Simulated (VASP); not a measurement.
# SrLiH3 (Pm-3m) in VASP: single point with PBEsol

Aim: the single point of SrLiH3 with PBEsol.

All numbers are computed with VASP 6.6.1; they aren't measurements. Logs are shortened: lines on timing, memory, paths and dates and some standing lists are left out, and cuts for length are marked.

### Step 1. The cell of the first run

Symmetry: Pm-3m, No. 221, cubic system. Conventional cell: a = 4.592 Å, b = 4.592 Å, c = 4.592 Å, α = 90.00°, β = 90.00°, γ = 90.00°. Within 4.3 Å of Li (site symmetry m-3m) lie 12 H at 3.25 Å and 8 Sr at 3.98 Å. Within 3.0 Å of Sr (site symmetry m-3m) lie 6 H at 2.30 Å. H (site symmetry 4/mmm) has 2 Sr at 2.30 Å within 3.0 Å.

### Step 2. Single point, PBEsol

INCAR reads:

```
SYSTEM = SrLiH3
ALGO = Normal
EDIFF = 1E-6
ENCUT = 750
GGA = PS
GGA_COMPAT = .FALSE.
ISIF = 2
ISMEAR = 0
LASPH = .TRUE.
LCHARG = .TRUE.
LELF = .TRUE.
LREAL = .FALSE.
LVHAR = .TRUE.
LWAVE = .FALSE.
NBANDS = 16
NELM = 120
PREC = Accurate
SIGMA = 0.05
```

KPOINTS reads:

```
k-points
0
G
  6 6 6
  0 0 0
```

POSCAR reads:

```
SrLiH3
1.0
    4.5924889880      0.0000000000      0.0000000000
    0.0000000000      4.5924889880      0.0000000000
    0.0000000000      0.0000000000      4.5924889880
Li Sr H
1 1 3
Direct
    0.0000000000      0.0000000000      0.0000000000
    0.5000000000      0.5000000000      0.5000000000
    0.0000000000      0.5000000000      0.5000000000
    0.5000000000      0.0000000000      0.5000000000
    0.5000000000      0.5000000000      0.0000000000
```

Potentials or basis: VASP PAW PBE potentials, release 64 (Li_sv, Sr_sv, H).

Run with:

```console
$ cat potpaw_PBE.64/Li_sv/POTCAR potpaw_PBE.64/Sr_sv/POTCAR potpaw_PBE.64/H/POTCAR > POTCAR
$ mpirun -np 1 vasp_std > vasp.out
```

OUTCAR:

```text
SYSTEM = SrLiH3
   EDIFF = 1E-6
   ENCUT = 750
   GGA = PS
   ISIF = 2
   ISMEAR = 0
   LASPH = .TRUE.
   LREAL = .FALSE.
   NELM = 120
   PREC = Accurate

 ion  position               nearest neighbor table
   1  0.000  0.000  0.000-
   2  0.500  0.500  0.500-   3 2.30   4 2.30   5 2.30   5 2.30   4 2.30   3 2.30
   3  0.000  0.500  0.500-   2 2.30   2 2.30
   4  0.500  0.000  0.500-   2 2.30   2 2.30
   5  0.500  0.500  0.000-   2 2.30   2 2.30

  LATTYP: Found a simple cubic cell.
 ALAT       =     4.5924889880

  Lattice vectors:

 A1 = (   4.5924889880,   0.0000000000,   0.0000000000)
 A2 = (   0.0000000000,   4.5924889880,   0.0000000000)
 A3 = (   0.0000000000,   0.0000000000,   4.5924889880)

Analysis of symmetry for initial positions (statically):
=====================================================================
 Subroutine PRICEL returns:
 Original cell was already a primitive cell.

 Routine SETGRP: Setting up the symmetry group for a
 simple cubic supercell.

 Subroutine GETGRP returns: Found 48 space group operations
 (whereof 48 operations were pure point group operations)
 out of a pool of 48 trial point group operations.

The static configuration has the point symmetry O_h .

Analysis of symmetry for dynamics (positions and initial velocities):
=====================================================================
 Subroutine PRICEL returns:
 Original cell was already a primitive cell.

 Routine SETGRP: Setting up the symmetry group for a
 simple cubic supercell.

 Subroutine GETGRP returns: Found 48 space group operations
 (whereof 48 operations were pure point group operations)
 out of a pool of 48 trial point group operations.

The dynamic configuration has the point symmetry O_h .

 Subroutine INISYM returns: Found 48 space group operations
 (whereof 48 operations are pure point group operations),
 and found     1 'primitive' translations

----------------------------------------------------------------------------------------

                                     Primitive cell

  volume of cell :      96.8600

  direct lattice vectors                    reciprocal lattice vectors
     4.592488988  0.000000000  0.000000000     0.217746848  0.000000000  0.000000000
     0.000000000  4.592488988  0.000000000     0.000000000  0.217746848  0.000000000
     0.000000000  0.000000000  4.592488988     0.000000000  0.000000000  0.217746848

  length of vectors
     4.592488988  4.592488988  4.592488988     0.217746848  0.217746848  0.217746848

  position of ions in fractional coordinates (direct lattice)
     0.000000000  0.000000000  0.000000000
     0.500000000  0.500000000  0.500000000
     0.000000000  0.500000000  0.500000000
     0.500000000  0.000000000  0.500000000
     0.500000000  0.500000000  0.000000000

  ion indices of the primitive-cell ions
   primitive index   ion index
                 1           1
                 2           2
                 3           3
                 4           4
                 5           5

----------------------------------------------------------------------------------------

 KPOINTS: k-points

Automatic generation of k-mesh.
 Grid dimensions read from file:
 generate k-points for:    6    6    6

 Generating k-lattice:

  Cartesian coordinates                     Fractional coordinates (reciprocal lattice)
     0.036291141  0.000000000  0.000000000     0.166666667  0.000000000  0.000000000
     0.000000000  0.036291141  0.000000000     0.000000000  0.166666667  0.000000000
     0.000000000  0.000000000  0.036291141     0.000000000  0.000000000  0.166666667

  Length of vectors
     0.036291141  0.036291141  0.036291141

  Shift w.r.t. Gamma in fractional coordinates (k-lattice)
     0.000000000  0.000000000  0.000000000

 Subroutine IBZKPT returns following result:
 ===========================================

 Found     20 irreducible k-points:

 Following reciprocal coordinates:
            Coordinates               Weight
  0.000000  0.000000  0.000000      1.000000
  0.166667  0.000000  0.000000      6.000000
  0.333333  0.000000  0.000000      6.000000
  0.500000  0.000000  0.000000      3.000000
  0.166667  0.166667  0.000000     12.000000
  0.333333  0.166667  0.000000     24.000000
[... 12 lines left out ...]
  0.500000  0.500000  0.333333      6.000000
  0.500000  0.500000  0.500000      1.000000
   k-points           NKPTS =     20   k-points in BZ     NKDIM =     20   number of bands    NBANDS=     16
   number of dos      NEDOS =    301   number of ions     NIONS =      5
   total plane-waves  NPLWV =  74088
   dimension x,y,z NGX =    42 NGY =   42 NGZ =   42
   dimension x,y,z NGXF=    84 NGYF=   84 NGZF=   84
   ions per type =               1   1   3
   NGX,Y,Z   is equivalent  to a cutoff of  15.20, 15.20, 15.20 a.u.
   NGXF,Y,Z  is equivalent  to a cutoff of  30.41, 30.41, 30.41 a.u.
 SYSTEM =  SrLiH3
   PREC   = accura    normal or accurate (medium, high low for compatibility)
   ISTART =      0    job   : 0-new  1-cont  2-samecut
   ICHARG =      2    charge: 1-file 2-atom 10-const
   ISPIN  =      1    spin polarized calculation?
   LNONCOLLINEAR =      F non collinear calculations
   LSORBIT =      F    spin-orbit coupling
   LASPH  =      T    aspherical Exc in radial PAW
   ENCUT  =  750.0 eV  55.12 Ry    7.42 a.u.  10.25 10.25 10.25*2*pi/ulx,y,z
   NELM   =    120;   NELMIN=  2; NELMDL= -5     # of ELM steps
   EDIFF  = 0.1E-05   stopping-criterion for ELM
   LREAL  =      F    real-space projection
   EDIFFG = 0.1E-04   stopping-criterion for IOM
   NSW    =      0    number of steps for IOM
   IBRION =     -1    ionic relax: 0-MD 1-quasi-New 2-CG
   NFREE  =      0    steps in history (QN), initial steepest desc. (CG)
   ISIF   =      2    stress and relaxation
   ISYM   =      2    0-nonsym 1-usesym 2-fastsym
   POTIM  = 0.5000    time-step for ionic-motion
   TEBEG  =    0.0;   TEEND  =   0.0 temperature during run
   PSTRESS=    0.0 pullay stress
   NELECT =      16.0000    total number of electrons
   NUPDOWN=      -1.0000    fix difference up-down
   EMIN   =  10.00;   EMAX   =-10.00  energy-range for DOS
   EFERMI =   0.00;   METHOD = LEGACY
   ISMEAR =     0;   SIGMA  =   0.05  broadening in eV -4-tet -1-fermi 0-gaus
   EFERMI_NEDOS =   21; number of points for ismear=-14 and -15
   IALGO  =     38    algorithm
   IMIX   =      4    mixing-type and parameters
     AMIX     =   0.40;   BMIX     =  1.00
     AMIX_MAG =   1.60;   BMIX_MAG =  1.00
  volume/ion in A,a.u.               =      19.37       130.73
  Fermi-wavevector in a.u.,A,eV,Ry     =   0.898256  1.697457 10.978044  0.806863
  Thomas-Fermi vector in A             =   2.020942
   LORBIT       =      0    0 simple, 1 ext, 2 COOP (PROOUT), +10 PAW based schemes
   GGA     = PS    functional components
   LHFCALC =     F    Hartree Fock is set to
   AEXX    =    0.0000 exact exchange contribution
   IVDW    =     0    specifies the selected vdW correction
   LEPSILON=     F    determine dielectric tensor
   LRPA    =     F    only Hartree local field effects (RPA)
 non-spin polarized calculation
 Gauss-broadening in eV      SIGMA  =   0.05
  energy-cutoff  :      750.00
  volume of cell :       96.86
 maximum number of plane-waves:      4632
 NGX is ok and might be reduce to    42

 number of electron      15.9999999 magnetization

 Free energy of the ion-electron system (eV)
  ---------------------------------------------------
  ext. energy  EPLUGINS =         0.00000000
  ---------------------------------------------------
  free energy    TOTEN  =       -13.84317871 eV

  energy without entropy =      -13.84317871  energy(sigma->0) =      -13.84317871

 E-fermi :  -1.0917     XC(G=0):  -7.0001

 val. band max:       -1.3947378350   @ k =   0.5000   0.5000   0.5000
 cond. band min:       0.2622164866   @ k =   0.5000   0.5000   0.0000
 fundamental gap:      1.6569543216
 Fermi energy:        -1.0917169042

 k-point     1 :       0.0000    0.0000    0.0000
  band No.  band energies     occupation
      1     -48.2879      2.00000
      2     -34.2090      2.00000
      3     -16.3018      2.00000
      4     -16.3018      2.00000
      5     -16.3018      2.00000
      6      -4.6515      2.00000
[... 8 lines left out ...]
     15       5.4671      0.00000
     16       8.2938      0.00000

 k-point     2 :       0.1667    0.0000    0.0000
  band No.  band energies     occupation
      1     -48.2879      2.00000
      2     -34.2082      2.00000
      3     -16.3334      2.00000
      4     -16.3004      2.00000
      5     -16.3004      2.00000
      6      -4.4653      2.00000
[... 8 lines left out ...]
     15       5.6713      0.00000
     16       7.2726      0.00000

 k-point     3 :       0.3333    0.0000    0.0000
  band No.  band energies     occupation
      1     -48.2879      2.00000
      2     -34.2066      2.00000
      3     -16.3953      2.00000
      4     -16.2976      2.00000
      5     -16.2976      2.00000
      6      -4.0405      2.00000
[... 8 lines left out ...]
     15       6.2171      0.00000
     16       6.2502      0.00000

 k-point     4 :       0.5000    0.0000    0.0000
  band No.  band energies     occupation
      1     -48.2878      2.00000
      2     -34.2057      2.00000
      3     -16.4257      2.00000
      4     -16.2961      2.00000
      5     -16.2961      2.00000
      6      -3.7788      2.00000
[... 8 lines left out ...]
     15       6.0900      0.00000
     16       6.7928      0.00000
[... 248 lines left out ...]
 k-point    18 :       0.5000    0.3333    0.3333
  band No.  band energies     occupation
      1     -48.2878      2.00000
      2     -34.2009      2.00000
      3     -16.4143      2.00000
      4     -16.3834      2.00000
      5     -16.3823      2.00000
      6      -2.2192      2.00000
[... 8 lines left out ...]
     15       6.3803      0.00000
     16       6.6953      0.00000

 k-point    19 :       0.5000    0.5000    0.3333
  band No.  band energies     occupation
      1     -48.2878      2.00000
      2     -34.2001      2.00000
      3     -16.4124      2.00000
      4     -16.4124      2.00000
      5     -16.3811      2.00000
      6      -1.8379      2.00000
[... 8 lines left out ...]
     15       6.4654      0.00000
     16       7.1562      0.00000

 k-point    20 :       0.5000    0.5000    0.5000
  band No.  band energies     occupation
      1     -48.2879      2.00000
      2     -34.1993      2.00000
      3     -16.4105      2.00000
      4     -16.4105      2.00000
      5     -16.4105      2.00000
      6      -1.3947      2.00000
[... 8 lines left out ...]
     15       5.7885      0.00000
     16       7.8248      0.00000

------------------------ aborting loop because EDIFF is reached ----------------------------------------

  FORCE on cell =-STRESS in cart. coord.  units (eV):
  Direction    XX          YY          ZZ          XY          YZ          ZX
  --------------------------------------------------------------------------------------
  -------------------------------------------------------------------------------------
  Total        0.0348478      0.0348478      0.0348478     -0.0000000     -0.0000000      0.0000000
  in kB        0.5764239      0.5764239      0.5764239     -0.0000000     -0.0000000      0.0000000
  external PRESSURE =       0.5764239 kB  Pullay stress =       0.0000000 kB

 VOLUME and BASIS-vectors are now :
 -----------------------------------------------------------------------------
  energy-cutoff  :      750.00
  volume of cell :       96.86
      direct lattice vectors                 reciprocal lattice vectors
     4.592488988  0.000000000  0.000000000     0.217746848  0.000000000  0.000000000
     0.000000000  4.592488988  0.000000000     0.000000000  0.217746848  0.000000000
     0.000000000  0.000000000  4.592488988     0.000000000  0.000000000  0.217746848

 POSITION                                       TOTAL-FORCE (eV/Angst)
 -----------------------------------------------------------------------------------
      0.00000      0.00000      0.00000         0.000000      0.000000      0.000000
      2.29624      2.29624      2.29624         0.000000      0.000000      0.000000
      0.00000      2.29624      2.29624         0.000000      0.000000      0.000000
      2.29624      0.00000      2.29624         0.000000      0.000000      0.000000
      2.29624      2.29624      0.00000         0.000000      0.000000      0.000000
 -----------------------------------------------------------------------------------
    total drift:                                0.000000     -0.000000     -0.000000

  FREE ENERGIE OF THE ION-ELECTRON SYSTEM (eV)
  ---------------------------------------------------
  free  energy   TOTEN  =       -13.8431787053 eV

  energy  without entropy=      -13.8431787053  energy(sigma->0) =      -13.84317871
```

Run time: 1.9 min. Hardware: 1 thread of Intel Xeon 8481C, shared host; peak memory 0.28 GiB.

Results:

```yaml
Free_energy: -13.8432 eV
Pressure: 0.1 GPa
Band_gap_on_the_k_mesh: 1.66 eV (least direct gap 2.11 eV)
```

Levels at points of the mesh, in eV from the valence-band top:
```csv
k point,band 4,band 5,band 6,band 7,band 8,band 9,band 10,band 11,band 12,band 13
"(0.00, 0.00, 0.00)",-14.91,-14.91,-3.26,-1.02,-1.02,5.15,5.15,5.15,5.29,6.86
"(0.50, 0.00, 0.00)",-14.90,-14.90,-2.38,-0.93,-0.87,3.93,4.53,4.53,6.05,7.07
"(0.50, 0.50, 0.00)",-15.02,-14.90,-1.46,-0.46,-0.46,1.66,5.11,5.11,5.50,5.50
"(0.50, 0.50, 0.50)",-15.02,-15.02,0.00,0.00,0.00,2.26,2.26,2.26,4.45,6.41
```

Caveat: the PAW data sets were made with another functional, which shifts forces and pressure a little. A k mesh can miss the band edges.
